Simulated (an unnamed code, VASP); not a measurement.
## One calculation of RuC2, two programs

File INCAR:

```
PREC     = Accurate       # precision mode
ENCUT    = 600            # plane-wave cutoff, eV
EDIFF    = 1E-6           # SCF threshold, eV
ISMEAR   = 0              # smearing method
SIGMA    = 0.1            # smearing width, eV
LREAL    = F              # projectors in reciprocal space
LASPH    = T              # aspherical terms in the spheres
NELM     = 80             # most SCF steps
ALGO     = Normal         # electronic algorithm
ISIF     = 3              # what is computed and relaxed
LWAVE    = F              # write WAVECAR
LCHARG   = F              # write CHGCAR
GGA      = PE             # functional
IBRION   = 2              # ionic algorithm
NSW      = 100            # ionic steps
EDIFFG   = -0.01          # ionic threshold
```

File KPOINTS:

```
regular mesh
0
Gamma
  14 14 14
```

POSCAR

```
RuC2
1.0
   -1.7889677995      1.7889677995      4.0261085942
    1.7889677995     -1.7889677995      4.0261085942
    1.7889677995      1.7889677995     -4.0261085942
Ru C
2 4
Direct
    0.0000000000      0.0000000000      0.0000000000
    0.7500000000      0.2500000000      0.5000000000
    0.4063654285      0.4063654285      0.0000000000
    0.1563654285      0.6563654285      0.5000000000
    0.3436345715      0.8436345715      0.5000000000
    0.5936345715      0.5936345715      0.0000000000
```

Input for the unnamed code:

```yaml
crystal:
  lattice:
    - [-1.7889677995, 1.7889677995, 4.0261085942]
    - [1.7889677995, -1.7889677995, 4.0261085942]
    - [1.7889677995, 1.7889677995, -4.0261085942]
  atoms:
    - { symbol: Ru, position: [0.0, 0.0, 0.0] }
    - { symbol: Ru, position: [0.75, 0.25, 0.5] }
    - { symbol: C, position: [0.4063654285, 0.4063654285, 0.0] }
    - { symbol: C, position: [0.1563654285, 0.6563654285, 0.5] }
    - { symbol: C, position: [0.3436345715, 0.8436345715, 0.5] }
    - { symbol: C, position: [0.5936345715, 0.5936345715, 0.0] }
basis:
  ecutwfc: 420
kpoints:
  mp_grid: { grid: [14, 14, 14] }
hamiltonian:
  xc: pbe
scf:
  occupations: { method: gaussian, width: 0.1 }
output:
  forces: true
  stress: true
  eigenvalues: true
relax:
  adjacent_minimum: "off"
  f_tol: 0.01
  max_steps: 80
  cell: { stress_tol: 0.05 }
```

Alike in both runs: task relaxation of cell and atoms; functional PBE; k mesh 14 × 14 × 14; occupations gaussian, width 0.1 eV; no spin polarisation.

|  | VASP | unnamed code |
| --- | --- | --- |
| version | VASP 6.6.1 | unnamed code |
| potentials or method | VASP PAW PBE potentials, release 64 (Ru_pv, C) | scalar-relativistic, plane waves, PAW |
| plane-wave cutoff (eV) | 600 | 420 |
| valence electrons in the cell | 44 | 48 |

```csv
,VASP,unnamed code,unnamed code less VASP
"gap on the k mesh at the Fermi level, each at its own relaxed structure (eV)",none,none,-
relaxed volume (Å³/atom),8.59,8.59,+0.003
relaxed length of the cell vector where the two differ most in proportion (Å),4.754,4.754,-0.0004
```

A gap of «none» marks a metal or a gap that the smearing closes. VASP's potentials hold 44 valence electrons a cell and the unnamed code's 48, so a difference there can come from the potentials and not from the codes.

Time and hardware:

|  | unnamed code | VASP |
| --- | --- | --- |
| wall time | 125 s | not given |
| run on | 1 thread | 1 core |
| processor | Arm Neoverse V2 | Intel Xeon 6975P-C |
| launch command | `dft run input.yaml --threads 1 --pin off --max-ram 2560MiB --backend cpu --events-out ev --progress --plain --runs-dir out` | `mpirun -np 1 vasp_std > vasp.out` |

Each run was timed once on a host shared with other jobs, which can slow it. The unnamed code's time covers its whole relaxation, of 6 steps. The unnamed code was a development build.
